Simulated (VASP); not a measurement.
Input of a VASP 6.6.1 run:

File INCAR:

```
SYSTEM = BaZrO3
PREC = Accurate
ENCUT = 520
EDIFF = 1E-8
ISMEAR = 0
SIGMA = 0.01
LREAL = .FALSE.
LASPH = .TRUE.
NELM = 100
ALGO = Normal
ISIF = 2
LWAVE = .FALSE.
LCHARG = .FALSE.
METAGGA = R2SCAN
LMIXTAU = .TRUE.
LCALCEPS = .TRUE.
```

Contents of KPOINTS:

```
Automatic mesh
0
G
  6 6 6
  0 0 0
```

POSCAR

```
BaZrO3
1.0
    4.3735691108      0.0000000000      0.0000000000
    0.0000000000      4.3735691108      0.0000000000
    0.0000000000      0.0000000000      4.3735691108
Ba Zr O
1 1 3
Direct
    0.0000000000      0.0000000000      0.0000000000
    0.5000000000      0.5000000000      0.5000000000
    0.5000000000      0.5000000000      0.0000000000
    0.5000000000      0.0000000000      0.5000000000
    0.0000000000      0.5000000000      0.5000000000
```

Potentials or basis: VASP PAW PBE potentials, release 64 (Ba_sv, Zr_sv, O).

Command:

```bash
$ cat potpaw_PBE.64/Ba_sv/POTCAR potpaw_PBE.64/Zr_sv/POTCAR potpaw_PBE.64/O/POTCAR > POTCAR
$ mpirun -np 1 vasp_std > vasp.out
```

Question: Estimate the electronic dielectric tensor (diagonal).

Answer: 4.49.

Question: Predict the Born charges (mean of the diagonal).

Answer: Ba +2.64; Zr +6.03; O -2.89 e.

Question: What does it give for the band gap on the k mesh?

Answer: 3.36 eV (least direct gap 3.70 eV).

Dipole moments of the cell (e·Å, modulo the quantum): ionic -52.483, -52.483, -52.483; electronic 0.000, 0.000, 0.016

Caveat: the cell differs from its parent crystal (strain +4.0%); spin-orbit coupling is left out, which moves the levels of the heavy elements. A k mesh can miss the band edges.

Time and hardware: the VASP run behind this (5 atoms in its input) took 70 min on one MPI rank of Intel Xeon 6975P-C (Granite Rapids). The host was shared with other jobs.
